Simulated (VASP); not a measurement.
Input of a VASP 6.6.1 run:

Contents of INCAR:

```
PREC = Accurate
ENCUT = 520
EDIFF = 1E-7
ISMEAR = -1
SIGMA = 0.01
LREAL = False
LASPH = True
NELM = 120
ALGO = Normal
ISIF = 2
LWAVE = False
LCHARG = False
GGA = PE
IBRION = 2
NSW = 90
EDIFFG = -0.02
NELECT = 162.0
GGA_COMPAT = False
NELMIN = 4
```

File KPOINTS:

```
Automatic mesh
0
Gamma
  1 1 1
  0.25 0.25 0.25
```

File POSCAR:

```
Hf7AlO15
1.0
   -0.8929106200      5.2124939800      5.2775973300
    4.2687115500      0.0000000000      5.2725637200
    5.1616221700      5.2124939800     -0.0050336100
Hf Al O
7 1 15
Direct
    0.4440251000      0.2693475400      0.0064196200
    0.9448699700      0.7635013000      0.5122445000
    0.0089743400      0.7732816900      0.9580606100
    0.5122445000      0.2793842300      0.4448699700
    0.0832826600      0.2030541500      0.4888539800
    0.5551300300      0.7364987000      0.9877555000
    0.9839100300      0.2200810600      0.0579576600
    0.4877555000      0.7206157700      0.5551300300
    0.1502953900      0.8338077400      0.6078818300
    0.6267608800      0.3484190000      0.1145129700
    0.1021517000      0.4037242000      0.1555137100
    0.8043250000      0.5419270000      0.5264330000
    0.3648561000      0.6584799300      0.8923527600
    0.8648561000      0.1584799300      0.3923527600
    0.3923527600      0.0843112100      0.3648561000
    0.8923527600      0.5843112100      0.8648561000
    0.3021911900      0.0486574800      0.0149529500
    0.0066042700      0.1432832400      0.8052979400
    0.5253568800      0.6392778500      0.3073272700
    0.1950394700      0.4565533200      0.4762887400
    0.6918051000      0.9715580600      0.9435809100
    0.4884236800      0.4018234500      0.6842214100
    0.9762887400      0.8721184600      0.1950394700
```

Potentials or basis: VASP PAW PBE potentials, release 64 (Hf_pv, Al, O).

Run with:

```bash
$ cat potpaw_PBE.64/Hf_pv/POTCAR potpaw_PBE.64/Al/POTCAR potpaw_PBE.64/O/POTCAR > POTCAR
$ mpirun -np 1 vasp_std > vasp.out
```

What does it give for the energy gained by relaxing?

173.2 meV/atom.

Final structure:
```yaml
crystal:
  lattice:
    - [-0.89291, 5.21249, 5.27760]
    - [4.26871, 0.00000, 5.27256]
    - [5.16162, 5.21249, -0.00503]
  atoms:
    - { symbol: Hf, position: [0.45688, 0.25989, 0.99202] }
    - { symbol: Hf, position: [0.96111, 0.75909, 0.50774] }
    - { symbol: Hf, position: [0.02095, 0.76251, 0.94912] }
    - { symbol: Hf, position: [0.51675, 0.30207, 0.42910] }
    - { symbol: Hf, position: [0.09419, 0.19181, 0.48165] }
    - { symbol: Hf, position: [0.56458, 0.72365, 0.97303] }
    - { symbol: Hf, position: [0.99704, 0.20804, 0.04887] }
    - { symbol: Al, position: [0.46009, 0.71800, 0.55748] }
    - { symbol: O, position: [0.15398, 0.82409, 0.60278] }
    - { symbol: O, position: [0.63302, 0.33885, 0.10565] }
    - { symbol: O, position: [0.12186, 0.39055, 0.14535] }
    - { symbol: O, position: [0.66837, 0.75483, 0.62130] }
    - { symbol: O, position: [0.35279, 0.65943, 0.89186] }
    - { symbol: O, position: [0.86848, 0.14398, 0.39757] }
    - { symbol: O, position: [0.40902, 0.05342, 0.39197] }
    - { symbol: O, position: [0.90934, 0.56758, 0.87487] }
    - { symbol: O, position: [0.31485, 0.03872, 0.00378] }
    - { symbol: O, position: [0.01746, 0.13091, 0.79785] }
    - { symbol: O, position: [0.52671, 0.63048, 0.30084] }
    - { symbol: O, position: [0.18737, 0.44920, 0.47164] }
    - { symbol: O, position: [0.70217, 0.95817, 0.93835] }
    - { symbol: O, position: [0.49858, 0.38745, 0.67491] }
    - { symbol: O, position: [0.96828, 0.85976, 0.19903] }
```

Caveat: the k points lie up to 0.55 Å⁻¹ apart; the cell carries a net charge on a neutralising background, which shifts energy and pressure.

Cost: the PBE relaxation behind this (23 atoms in its input) took 55 min on one MPI rank of virtual AMD Turin. The host was shared with other jobs, which can slow a run.
